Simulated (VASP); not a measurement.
# Al in VASP: single point with PBE+D3(BJ)

Aim: the single point of Al with PBE+D3(BJ).

All numbers are computed with VASP 6.6.1; they aren't measurements. Logs are shortened: lines on timing, memory, paths and dates and some standing lists are left out, and cuts for length are marked.

### 1 The cell of the first run

The cell holds a slab with vacuum, 3 atoms: a = 2.864 Å, b = 2.864 Å, c = 21.177 Å, α = 90.00°, β = 90.00°, γ = 60.00°.

### 2 Single point, PBE+D3(BJ)

The input, INCAR:

```
SYSTEM = Al
PREC = Accurate
ENCUT = 400
EDIFF = 1E-6
ISMEAR = 1
SIGMA = 0.1
LREAL = .False.
LASPH = .True.
NELM = 120
ALGO = Normal
ISIF = 2
LWAVE = .False.
LCHARG = .True.
GGA = PE
IVDW = 12
LELF = .True.
LVHAR = .True.
NBANDS = 12
GGA_COMPAT = .False.
NELMDL = -8
```

The input, KPOINTS:

```
Automatic mesh
0
Gamma
  11 11 1
  0 0 0
```

The input, POSCAR:

```
Al
1.0
    2.8637824638      0.0000000000      0.0000000000
    1.4318912319      2.4801083646      0.0000000000
    0.0000000000      0.0000000000     21.1765371804
Al
3
Direct
    0.3333333300      0.3333333300      0.1180551800
    0.6666666700      0.6666666700      0.2284730800
    0.0108682300     -0.0018308500      0.3387447400
```

Potentials or basis: VASP PAW PBE potentials, release 64 (Al).

Started as:

```console
> cat potpaw_PBE.64/Al/POTCAR > POTCAR
> mpirun -np 1 vasp_std > vasp.out
```

OUTCAR:

```text
SYSTEM = Al
   PREC = Accurate
   ENCUT = 400
   EDIFF = 1E-6
   ISMEAR = 1
   LREAL = .False.
   LASPH = .True.
   NELM = 120
   ISIF = 2
   GGA = PE
   IVDW = 12
   NELMDL = -8
 IVDW          = 12

 ion  position               nearest neighbor table
   1  0.333  0.333  0.118-   2 2.86   2 2.86   2 2.86
   2  0.667  0.667  0.228-   3 2.85   1 2.86   1 2.86   1 2.86   3 2.86   3 2.87
   3  0.011  0.998  0.339-   2 2.85   2 2.86   2 2.87

  LATTYP: Found a hexagonal cell.
 ALAT       =     2.8637824638
 C/A-ratio  =     7.3946039714

  Lattice vectors:

 A1 = (  -1.4318912319,  -2.4801083646,   0.0000000000)
 A2 = (   2.8637824638,   0.0000000000,   0.0000000000)
 A3 = (   0.0000000000,   0.0000000000,  21.1765371804)

Analysis of symmetry for initial positions (statically):
=====================================================================
 Subroutine PRICEL returns:
 Original cell was already a primitive cell.

 Routine SETGRP: Setting up the symmetry group for a
 hexagonal supercell.

 Subroutine GETGRP returns: Found  1 space group operations
 (whereof  1 operations were pure point group operations)
 out of a pool of 24 trial point group operations.

The static configuration has the point symmetry C_1 .

Analysis of symmetry for dynamics (positions and initial velocities):
=====================================================================
 Subroutine PRICEL returns:
 Original cell was already a primitive cell.

 Routine SETGRP: Setting up the symmetry group for a
 hexagonal supercell.

 Subroutine GETGRP returns: Found  1 space group operations
 (whereof  1 operations were pure point group operations)
 out of a pool of 24 trial point group operations.

The dynamic configuration has the point symmetry C_1 .

 Subroutine INISYM returns: Found  1 space group operations
 (whereof  1 operations are pure point group operations),
 and found     1 'primitive' translations

----------------------------------------------------------------------------------------

                                     Primitive cell

  volume of cell :     150.4062

  direct lattice vectors                    reciprocal lattice vectors
     2.863782464  0.000000000  0.000000000     0.349188534 -0.201604094  0.000000000
     1.431891232  2.480108365  0.000000000     0.000000000  0.403208188  0.000000000
     0.000000000  0.000000000 21.176537180     0.000000000  0.000000000  0.047222074

  length of vectors
     2.863782464  2.863782464 21.176537180     0.403208188  0.403208188  0.047222074

  position of ions in fractional coordinates (direct lattice)
     0.333333330  0.333333330  0.118055180
     0.666666670  0.666666670  0.228473080
     0.010868230  0.998169150  0.338744740

  ion indices of the primitive-cell ions
   primitive index   ion index
                 1           1
                 2           2
                 3           3

----------------------------------------------------------------------------------------

 KPOINTS: Automatic mesh

Automatic generation of k-mesh.
 Grid dimensions read from file:
 generate k-points for:   11   11    1

 Generating k-lattice:

  Cartesian coordinates                     Fractional coordinates (reciprocal lattice)
     0.031744412 -0.018327645  0.000000000     0.090909091 -0.000000000  0.000000000
     0.000000000  0.036655290  0.000000000     0.000000000  0.090909091  0.000000000
     0.000000000  0.000000000  0.047222074     0.000000000  0.000000000  1.000000000

  Length of vectors
     0.036655290  0.036655290  0.047222074

  Shift w.r.t. Gamma in fractional coordinates (k-lattice)
     0.000000000  0.000000000  0.000000000

 Subroutine IBZKPT returns following result:
 ===========================================

 Found     61 irreducible k-points:

 Following reciprocal coordinates:
            Coordinates               Weight
  0.000000  0.000000  0.000000      1.000000
  0.090909  0.000000  0.000000      2.000000
  0.090909  0.090909  0.000000      2.000000
  0.000000  0.090909  0.000000      2.000000
  0.181818  0.000000  0.000000      2.000000
  0.181818  0.181818  0.000000      2.000000
[... 16 lines left out ...]
  0.181818 -0.090909  0.000000      2.000000
 -0.090909 -0.272727  0.000000      2.000000
 [... further k-points ...]
   k-points           NKPTS =     61   k-points in BZ     NKDIM =     61   number of bands    NBANDS=     12
   number of dos      NEDOS =    301   number of ions     NIONS =      3
   total plane-waves  NPLWV =  56000
   dimension x,y,z NGX =    20 NGY =   20 NGZ =  140
   dimension x,y,z NGXF=    40 NGYF=   40 NGZF=  280
   ions per type =               3
   NGX,Y,Z   is equivalent  to a cutoff of  11.61, 11.61, 10.99 a.u.
   NGXF,Y,Z  is equivalent  to a cutoff of  23.22, 23.22, 21.98 a.u.
 SYSTEM =  Al
   PREC   = accura    normal or accurate (medium, high low for compatibility)
   ISTART =      0    job   : 0-new  1-cont  2-samecut
   ICHARG =      2    charge: 1-file 2-atom 10-const
   ISPIN  =      1    spin polarized calculation?
   LNONCOLLINEAR =      F non collinear calculations
   LSORBIT =      F    spin-orbit coupling
   LASPH  =      T    aspherical Exc in radial PAW
   ENCUT  =  400.0 eV  29.40 Ry    5.42 a.u.   4.67  4.67 34.53*2*pi/ulx,y,z
   NELM   =    120;   NELMIN=  2; NELMDL= -8     # of ELM steps
   EDIFF  = 0.1E-05   stopping-criterion for ELM
   LREAL  =      F    real-space projection
[... 7 lines left out ...]
   TEBEG  =    0.0;   TEEND  =   0.0 temperature during run
   PSTRESS=    0.0 pullay stress
   NELECT =       9.0000    total number of electrons
   NUPDOWN=      -1.0000    fix difference up-down
   EMIN   =  10.00;   EMAX   =-10.00  energy-range for DOS
   EFERMI =   0.00;   METHOD = LEGACY
   ISMEAR =     1;   SIGMA  =   0.10  broadening in eV -4-tet -1-fermi 0-gaus
   EFERMI_NEDOS =   21; number of points for ismear=-14 and -15
   IALGO  =     38    algorithm
   IMIX   =      4    mixing-type and parameters
     AMIX     =   0.40;   BMIX     =  1.00
     AMIX_MAG =   1.60;   BMIX_MAG =  1.00
  volume/ion in A,a.u.               =      50.14       338.33
  Fermi-wavevector in a.u.,A,eV,Ry     =   0.640325  1.210039  5.578608  0.410016
  Thomas-Fermi vector in A             =   1.706295
   LORBIT       =      0    0 simple, 1 ext, 2 COOP (PROOUT), +10 PAW based schemes
   GGA     = PE    functional components
   LHFCALC =     F    Hartree Fock is set to
   AEXX    =    0.0000 exact exchange contribution
   IVDW    =    12    specifies the selected vdW correction
   LEPSILON=     F    determine dielectric tensor
   LRPA    =     F    only Hartree local field effects (RPA)
 non-spin polarized calculation
 Methfessel and Paxton  Order N= 1 SIGMA  =   0.10
  energy-cutoff  :      400.00
  volume of cell :      150.41
 maximum number of plane-waves:      2781
   NGX =  9   NGY =  9   NGZ = 69

 number of electron       9.0000000 magnetization

 Free energy of the ion-electron system (eV)
  ---------------------------------------------------
  ext. energy  EPLUGINS =         0.00000000
  ---------------------------------------------------
  free energy    TOTEN  =       -10.58387289 eV

  energy without entropy =      -10.58509518  energy(sigma->0) =      -10.58428032

 E-fermi :   0.0814     XC(G=0):  -4.2112

 val. band max:       -0.0158201527   @ k =   0.3636   0.3636   0.0000
 cond. band min:       0.1498671072   @ k =  -0.3636   0.2727   0.0000
 fundamental gap:      0.1656872599
 Fermi energy:         0.0814120854

 k-point     1 :       0.0000    0.0000    0.0000
  band No.  band energies     occupation
      1     -10.4702      2.00000
      2      -8.8096      2.00000
      3      -6.1687      2.00000
      4      -3.0465      2.00000
      5       0.4543     -0.00000
      6       2.9821      0.00000
      7       3.7888      0.00000
      8       4.8878      0.00000
      9       4.9361      0.00000
     10       7.1947      0.00000
     11       7.3446      0.00000
     12      10.3722      0.00000

 k-point     2 :       0.0909    0.0000    0.0000
  band No.  band energies     occupation
      1     -10.2720      2.00000
      2      -8.6128      2.00000
      3      -5.9725      2.00000
      4      -2.8594      2.00000
      5       0.6405     -0.00000
      6       3.1732      0.00000
      7       3.9879      0.00000
      8       5.0842      0.00000
      9       5.1248      0.00000
     10       7.3564      0.00000
     11       7.5189      0.00000
     12       8.3518      0.00000

 k-point     3 :       0.0909    0.0909    0.0000
  band No.  band energies     occupation
      1     -10.2720      2.00000
      2      -8.6128      2.00000
      3      -5.9725      2.00000
      4      -2.8595      2.00000
      5       0.6406     -0.00000
      6       3.1731      0.00000
      7       3.9878      0.00000
      8       5.0840      0.00000
      9       5.1246      0.00000
     10       7.3546      0.00000
     11       7.5163      0.00000
     12       8.3581      0.00000

 k-point     4 :       0.0000    0.0909    0.0000
  band No.  band energies     occupation
      1     -10.2720      2.00000
      2      -8.6128      2.00000
      3      -5.9725      2.00000
      4      -2.8595      2.00000
      5       0.6405     -0.00000
      6       3.1731      0.00000
      7       3.9878      0.00000
      8       5.0841      0.00000
      9       5.1246      0.00000
     10       7.3552      0.00000
     11       7.5173      0.00000
     12       8.3558      0.00000

 k-point     5 :       0.1818    0.0000    0.0000
  band No.  band energies     occupation
      1      -9.6790      2.00000
      2      -8.0243      2.00000
      3      -5.3867      2.00000
      4      -2.2994      2.00000
      5       1.1863     -0.00000
      6       3.7064      0.00000
      7       4.5625      0.00000
      8       4.9702      0.00000
      9       5.6785      0.00000
     10       5.7788      0.00000
     11       6.4322      0.00000
     12       7.9138      0.00000
[... 228 lines left out ...]
      1      -9.0886      2.00000
      2      -7.4385      2.00000
      3      -4.8050      2.00000
      4      -1.7419      2.00000
      5       1.6913     -0.00000
      6       3.4223      0.00000
      7       4.3954      0.00000
      8       4.9648      0.00000
      9       5.1734      0.00000
     10       5.4821      0.00000
     11       6.2924      0.00000
     12       6.3270      0.00000

 k-point    22 :      -0.0909    0.1818    0.0000
  band No.  band energies     occupation
      1      -9.0886      2.00000
      2      -7.4385      2.00000
      3      -4.8051      2.00000
      4      -1.7415      2.00000
      5       1.6907     -0.00000
      6       3.4276      0.00000
      7       4.3927      0.00000
      8       4.9681      0.00000
      9       5.1743      0.00000
     10       5.4846      0.00000
     11       6.2912      0.00000
     12       6.3278      0.00000

 k-point    23 :       0.1818   -0.0909    0.0000
  band No.  band energies     occupation
      1      -9.0886      2.00000
      2      -7.4385      2.00000
      3      -4.8051      2.00000
      4      -1.7413      2.00000
      5       1.6902     -0.00000
      6       3.4346      0.00000
      7       4.3838      0.00000
      8       4.9702      0.00000
      9       5.1728      0.00000
     10       5.4843      0.00000
     11       6.2942      0.00000
     12       6.3300      0.00000

 k-point    24 :      -0.0909   -0.2727    0.0000
  band No.  band energies     occupation
      1      -9.0886      2.00000
      2      -7.4385      2.00000
      3      -4.8050      2.00000
      4      -1.7418      2.00000
      5       1.6911     -0.00000
      6       3.4262      0.00000
      7       4.3908      0.00000
      8       4.9657      0.00000
      9       5.1726      0.00000
     10       5.4819      0.00000
     11       6.2941      0.00000
     12       6.3280      0.00000

 [... further k-points ...]

------------------------ aborting loop because EDIFF is reached ----------------------------------------

 Edisp (eV)   -0.68077

 E8    (eV) :    -0.3181

  FORCE on cell =-STRESS in cart. coord.  units (eV):
  Direction    XX          YY          ZZ          XY          YZ          ZX
  --------------------------------------------------------------------------------------
  -------------------------------------------------------------------------------------
  Total      -1.97829    -1.98081    -0.07142    -0.00848     0.00671    -0.03707
  in kB     -21.07337   -21.10030    -0.76078    -0.09033     0.07146    -0.39488
  external pressure =      -14.31 kB  Pullay stress =        0.00 kB

 VOLUME and BASIS-vectors are now :
 -----------------------------------------------------------------------------
  energy-cutoff  :      400.00
  volume of cell :      150.41
      direct lattice vectors                 reciprocal lattice vectors
     2.863782464  0.000000000  0.000000000     0.349188534 -0.201604094  0.000000000
     1.431891232  2.480108365  0.000000000     0.000000000  0.403208188  0.000000000
     0.000000000  0.000000000 21.176537180     0.000000000  0.000000000  0.047222074

 POSITION                                       TOTAL-FORCE (eV/Angst)
 -----------------------------------------------------------------------------------
      1.43189      0.82670      2.50000         0.001444     -0.000201      0.017279
      2.86378      1.65341      4.83827         0.012951     -0.002467     -0.009106
      1.46039      2.47557      7.17344        -0.014396      0.002667     -0.008173
 -----------------------------------------------------------------------------------
    total drift:                               -0.000008      0.000003      0.000001

  FREE ENERGIE OF THE ION-ELECTRON SYSTEM (eV)
  ---------------------------------------------------
  free  energy   TOTEN  =       -11.2646401775 eV

  energy  without entropy=      -11.2658624634  energy(sigma->0) =      -11.26504761
```

Wall time 89 s (1 thread of Intel Xeon 8481C, shared host); peak memory 0.25 GiB.

Results:

* Free energy: -11.2646 eV
* Largest force: 0.017 eV/Å
* Band gap on the k mesh: zero (an odd number of electrons rules out a gap without spin polarisation)
* Dispersion energy per atom: -0.227 eV

Forces in eV/Å, atoms in the order of the input:
```
Al   0.001  0.000  0.017
Al   0.013 -0.002 -0.009
Al  -0.014  0.003 -0.008
```

Caveat: there is no dipole correction, which matters where the two faces differ.

The gap in the log of VASP goes by the Fermi energy; the results here count the filled bands.